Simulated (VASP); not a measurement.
Set up this calculation in VASP 6.6.1, as the native input.

- Task: single point
- Functional: PBE
- Potentials or basis: VASP PAW PBE potentials, release 64 (Ta_pv, F)
- Cutoff: 600 eV
- k mesh: 4 × 4 × 3
- Occupations: gaussian, width 0.2 eV
- Spin: no spin polarisation
- Dipole correction: no
- Further INCAR settings: ALGO = Normal; EDIFF = 1e-06; NBANDS = 44

The structure of Ta5F2 lies in POSCAR:

```
Ta5F2
1.0
    5.3654431962     -0.0000000031      0.0000000000
   -2.6827215954      4.6466101120      0.0000000000
    0.0000000000      0.0000000000      5.0028518754
Ta F
5 2
Direct
    0.5000000000      0.0000000000      0.5000000000
    0.0000000000      0.5000000000      0.5000000000
    0.5000000000      0.5000000000      0.5000000000
    0.3333333333      0.6666666667      0.9990050677
    0.6666666667      0.3333333333      0.0009949323
    0.0000000000      0.0000000000      0.0000000000
    0.0000000000      0.0000000000      0.5000000000
```

The cell was generated, and may not be a known phase.

The input as run:

INCAR

```
SYSTEM = Ta5F2
ALGO = Normal ; EDIFF = 1E-6
ENCUT = 600 ; GGA = PE
GGA_COMPAT = .False. ; ISIF = 2
ISMEAR = 0 ; LASPH = .True.
LCHARG = .False. ; LREAL = .False.
LWAVE = .False. ; NBANDS = 44
NELM = 120 ; PREC = Accurate
SIGMA = 0.2
```

KPOINTS

```
k-points
0
Gamma
  4 4 3
  0 0 0
```

Potentials or basis: VASP PAW PBE potentials, release 64 (Ta_pv, F).

The run is started by

```console
$ cat potpaw_PBE.64/Ta_pv/POTCAR potpaw_PBE.64/F/POTCAR > POTCAR
$ mpirun -np 1 vasp_std > vasp.out
```

Results of the run:

- Pressure: 0.1 GPa
- Largest force: 0.033 eV/Å
- Band gap on the k mesh: zero (an odd number of electrons rules out a gap without spin polarisation)

Caveat: the k points lie up to 0.42 Å⁻¹ apart, too coarse for converged energies and pressures of a metal; spin-orbit coupling is left out, which moves the levels of the heavy elements.

Wall time 78 s on 1 thread of Intel Xeon 8481C, on a shared host, peak memory 0.3 GiB.
